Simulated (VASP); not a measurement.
Crystal: Re.

```
CELL_PARAMETERS angstrom
-1.55709 1.55709 1.55709
1.55709 -1.55709 1.55709
1.55709 1.55709 -1.55709
ATOMIC_POSITIONS crystal
Re 0.00000 0.00000 0.00000
```

This isn't the form of Re at room conditions, which is hcp.

Base run:

```yaml
Program: VASP 6.6.1
Functional: PBEsol
Potentials_or_basis: VASP PAW PBE potentials, release 64 (Re)
Cutoff: 520 eV
k_mesh: 15 × 15 × 15
Occupations: fermi-dirac, width 0.05 eV
Spin: no spin polarisation
```

Its results: band gap on the k mesh zero (an odd number of electrons rules out a gap without spin polarisation); pressure -10.0 GPa.

**Question.** The run is repeated on the same cell with these changes: functional from PBEsol to PBE; cutoff from 520 eV to 600 eV; further incar settings from ALGO = Normal; EDIFF = 1e-08; NBANDS = 10 to ALGO = Normal; EDIFF = 1e-06; NBANDS = 10. What comes out?

**Answer.** Band gap on the k mesh zero (an odd number of electrons rules out a gap without spin polarisation); pressure -0.4 GPa.

Caveats: spin-orbit coupling is left out, which moves the levels of the heavy elements; the cell stands under tension (at least some runs); the PAW data sets were made with another functional, which shifts forces and pressure a little (at least some runs).

Cost: of two timed runs behind this, the shorter took 9.5 s of wall time and the longer 25 s, on one MPI rank of Intel Xeon (Emerald Rapids) or Intel Xeon 8481C. Of these: PBE single point, 25 s. Launch command: `mpirun -np 1 vasp_std > vasp.out`. The hosts were shared, so the times are rough.
